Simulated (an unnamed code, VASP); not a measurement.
## One calculation of Sr, two programs

```
Sr
1.0
    -3.80017    3.92196    2.10748
     3.78008   -3.92196    2.07064
     3.80017    3.92196   -2.10748
Sr
2
Cartesian
  0.1764 3.9220 1.2249
  -0.1814 0.0000 -0.1803
```

Alike in both runs: task single point; functional PBE; k mesh 10 × 10 × 10; occupations gaussian, width 0.1 eV; no spin polarisation.

|  | VASP | unnamed code |
| --- | --- | --- |
| version | VASP 6.6.1 | unnamed code |
| potentials or method | VASP PAW PBE potentials, release 64 (Sr_sv) | scalar-relativistic, plane waves, PAW |
| plane-wave cutoff (eV) | 520 | 420 |
| valence electrons in the cell | 20 | 20 |

|  | VASP | unnamed code | unnamed code less VASP |
| --- | --- | --- | --- |
| gap on the k mesh at the Fermi level (eV) | none | none | - |
| pressure (GPa) | -0.6 | -0.6 | 0.00 |
| traceless stress, the component that is largest in VASP (GPa) | 1.88 | 1.88 | -0.003 |
| rms of the force components (eV/Å) | 0.456 | 0.456 | 0.0000 |

Atom by atom the forces differ by 0.000 eV/Å (rms over components). A gap of «none» marks a metal or a gap that the smearing closes.

Time and hardware:

- unnamed code: 47 s of wall time on 1 thread (processor not recorded), started by `dft run input.yaml --threads 1 --pin off --max-ram 1331MiB --backend cpu --events-out ev --progress --plain --runs-dir out`.

Each run was timed once on a host shared with other jobs, which can slow it. A run may also have computed things that aren't shown. The unnamed code was a development build. These times show the scale of the cost.
